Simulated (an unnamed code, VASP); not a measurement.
# Two plane-wave programs on AlNi3

INCAR

```
SYSTEM = AlNi3
PREC = Accurate
ENCUT = 520
EDIFF = 1E-6
ISMEAR = 0
SIGMA = 0.15
LREAL = .False.
LASPH = .True.
NELM = 80
ALGO = Fast
ISIF = 2
LWAVE = .False.
LCHARG = .False.
GGA = PS
NBANDS = 24
```

Contents of KPOINTS:

```
Automatic mesh
0
Gamma
  14 14 14
  0 0 0
```

Contents of POSCAR:

```
AlNi3
1.0
   -0.2681547532      2.7003480502      2.7003480502
    2.7003480502     -0.2681547532      2.7003480502
    2.7003480502      2.7003480502     -0.2681547532
Al Ni
1 3
Direct
    0.5000000000      0.5000000000      0.5000000000
    0.2500000000      0.2500000000      0.2500000000
    0.0000000000      0.0000000000      0.0000000000
    0.7500000000      0.7500000000      0.7500000000
```

Input for the unnamed code:

```yaml
crystal:
  lattice:
    - [-0.2681547532, 2.7003480502, 2.7003480502]
    - [2.7003480502, -0.2681547532, 2.7003480502]
    - [2.7003480502, 2.7003480502, -0.2681547532]
  atoms:
    - { symbol: Al, position: [0.5, 0.5, 0.5] }
    - { symbol: Ni, position: [0.25, 0.25, 0.25] }
    - { symbol: Ni, position: [0.0, 0.0, 0.0] }
    - { symbol: Ni, position: [0.75, 0.75, 0.75] }
basis:
  ecutwfc: 520.0
kpoints:
  mp_grid: { grid: [14, 14, 14] }
hamiltonian:
  xc: pbesol
  pseudopotentials: { kind: paw, paw: { folder: soft_1 } }
scf:
  occupations: { method: gaussian, width: 0.15 }
output:
  forces: true
  stress: true
  eigenvalues: true
```

Alike in both runs: task single point; functional PBEsol; k mesh 14 × 14 × 14; occupations gaussian, width 0.15 eV; no spin polarisation.

|  | VASP | unnamed code |
| --- | --- | --- |
| version | VASP 6.6.1 | unnamed code |
| potentials or method | VASP PAW PBE potentials, release 64 (Al, Ni) | scalar-relativistic, plane waves, PAW |
| plane-wave cutoff (eV) | 520 | 520 |
| valence electrons in the cell | 33 | 57 |

VASP gave:

```
gap on the k mesh at the Fermi level (eV)                     : none
pressure (GPa)                                                : -0.3
traceless stress, the component that is largest in VASP (GPa) : 17.21
rms of the force components (eV/Å)                            : 0.087
```

Task: What did the unnamed code give for the same quantities?

Result: gap on the k mesh at the Fermi level (eV): none; pressure (GPa): -0.5; traceless stress, the component that is largest in VASP (GPa): 17.31; rms of the force components (eV/Å): 0.097.

VASP's potentials were made for PBE, not for PBEsol, and the unnamed code warns of the same on its side. Atom by atom the forces differ by 0.010 eV/Å (rms over components). A gap of «none» marks a metal or a gap that the smearing closes. The functional is the same, so the differences come from potentials, cutoffs and numerics. VASP's potentials hold 33 valence electrons a cell and the unnamed code's 57, so a difference there can come from the potentials and not from the codes.

Run times:

|  | unnamed code | VASP |
| --- | --- | --- |
| wall time | 10 s | not given |
| run on | 4 threads | 1 core |
| processor | AMD EPYC 7R43 (Zen 3) | virtual AMD Turin |
| launch command | `dft run input.yaml --threads 4 --pin off --max-ram 8192MiB --backend cpu --events-out ev --progress --plain --runs-dir out` | `mpirun -np 1 vasp_std > vasp.out` |

Each run was timed once on a host shared with other jobs, which can slow it. A run may also have computed things that aren't shown. The unnamed code was a development build. These times show the scale of the cost.
